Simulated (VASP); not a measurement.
Runs of VASP 6.6.1 on Zr. The structure is that of space group P6_3/mmc (No. 194), or close to it. The cells are those of the table. 

| cell | gap on the mesh (eV) | pressure (GPa) |
| --- | --- | --- |
| a = 3.232, b = 3.232, c = 5.250 Å, angles 90.0, 90.0, 120.0°, 2 atoms | none | (a) |
| a = 3.297, b = 3.297, c = 5.147 Å, angles 90.0, 90.0, 120.0°, 2 atoms | none | -9.2 |
| a = 3.232, b = 3.232, c = 5.198 Å, angles 90.0, 90.0, 120.0°, 2 atoms | none | -7.1 |
| a = 3.200, b = 3.200, c = 5.147 Å, angles 90.0, 90.0, 120.0°, 2 atoms | none | -4.5 |

Alike in all rows: task electric field gradients; level LDA; potentials or basis VASP PAW LDA potentials, release 64 (Zr_sv); no spin polarisation; k mesh 13 × 13 × 7; cutoff (eV) 400; smearing fermi-dirac 0.03 eV.

**Question.** Fill in the values left out.

**Answer.** (a) -7.9.

Caveats: the cell stands under tension.

A k mesh can miss the band edges, and the runs leave out spin-orbit coupling on Zr.

A gap of «none» marks levels without a gap at the run's occupations.

Cost: 4 timed runs behind this (inputs of 2 atoms) needed 22 to 43 s of wall time each, on one MPI rank of Intel Xeon (Emerald Rapids) or Intel Xeon 8481C. Launch command: `mpirun -np 1 vasp_std > vasp.out`. The hosts were shared with other jobs, which can slow a run.
